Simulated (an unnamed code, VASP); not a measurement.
# Al2Ru: VASP beside the unnamed code

The input INCAR:

```
SYSTEM = Al2Ru
  PREC = Accurate
  ENCUT = 520
  EDIFF = 1E-6
  ISMEAR = 0
  SIGMA = 0.03
  LREAL = .FALSE.
  LASPH = .TRUE.
  NELM = 60
  ALGO = Fast
  ISIF = 2
  LWAVE = .FALSE.
  LCHARG = .FALSE.
  NBANDS = 29
```

KPOINTS

```
regular mesh
0
G
  10 10 10
  0 0 0
```

POSCAR

```
Al2Ru
1.0
    0.0000000000      4.0073087051      4.4055367132
    2.0928558210      0.0000000000      4.4055367132
    2.0928558210      4.0073087051      0.0000000000
Al Ru
4 2
Direct
    0.0788992938      0.4211007062      0.0788992938
    0.4211007062      0.0788992938      0.4211007062
    0.1711007062      0.8288992938      0.1711007062
    0.8288992938      0.1711007062      0.8288992938
    0.7500000000      0.7500000000      0.7500000000
    0.5000000000      0.5000000000      0.5000000000
```

Input for the unnamed code:

```yaml
crystal:
  lattice:
    - [0.0, 4.0073087051, 4.4055367132]
    - [2.092855821, 0.0, 4.4055367132]
    - [2.092855821, 4.0073087051, 0.0]
  atoms:
    - { symbol: Al, position: [0.0788992938, 0.4211007062, 0.0788992938] }
    - { symbol: Al, position: [0.4211007062, 0.0788992938, 0.4211007062] }
    - { symbol: Al, position: [0.1711007062, 0.8288992938, 0.1711007062] }
    - { symbol: Al, position: [0.8288992938, 0.1711007062, 0.8288992938] }
    - { symbol: Ru, position: [0.75, 0.75, 0.75] }
    - { symbol: Ru, position: [0.5, 0.5, 0.5] }
basis:
  ecutwfc: 420
kpoints:
  mp_grid: { grid: [10, 10, 10] }
hamiltonian:
  xc: lda
  pseudopotentials: { kind: paw, paw: { folder: soft_1 } }
scf:
  occupations: { method: gaussian, width: 0.03 }
output:
  forces: true
  stress: true
  eigenvalues: true
```

Change from the starting cell: volume 12.316 Å^3 an atom, stretch along a over the lengths across it, relative to the relaxed cell 0.8864.

Alike in both runs: task single point; functional LDA; k mesh 10 × 10 × 10; occupations gaussian, width 0.03 eV; no spin polarisation.

|  | VASP | unnamed code |
| --- | --- | --- |
| version | VASP 6.6.1 | unnamed code |
| potentials or method | VASP PAW LDA potentials, release 64 (Al, Ru_pv), cutoff 520 eV | scalar-relativistic, plane waves, PAW |
| valence electrons in the cell | 40 | 44 |

The unnamed code gave:

```
gap on the k mesh at the Fermi level (eV)                     : none
pressure (GPa)                                                : 22.2
traceless stress, the component that is largest in VASP (GPa) : 28.33
rms of the force components (eV/Å)                            : 0.269
```

**Question.** Estimate VASP's values.

**Answer.** gap on the k mesh at the Fermi level (eV): none; pressure (GPa): 22.9; traceless stress, the component that is largest in VASP (GPa): 28.40; rms of the force components (eV/Å): 0.269.

LDA's correlation is that of Perdew and Zunger in VASP and of Perdew and Wang (1992) in the unnamed code. Atom by atom the forces differ by 0.001 eV/Å (rms over components). A gap of «none» marks a metal or a gap that the smearing closes. VASP's potentials hold 40 valence electrons a cell and the unnamed code's 44, so a difference there can come from the potentials and not from the codes.

Run times:

|  | VASP | unnamed code |
| --- | --- | --- |
| wall time | not given | 11 s |
| run on | 1 core | 4 threads |
| processor | AMD EPYC 7R13 | Arm Neoverse N1 |
| launch command | `mpirun -np 1 vasp_std > vasp.out` | `dft run input.yaml --threads 4 --pin off --max-ram 8192MiB --backend cpu --events-out ev --progress --plain --runs-dir out` |

Each time is that of a single run on a host shared with other jobs, which can slow it. A run may also have computed things that aren't shown. The unnamed code was a development build.
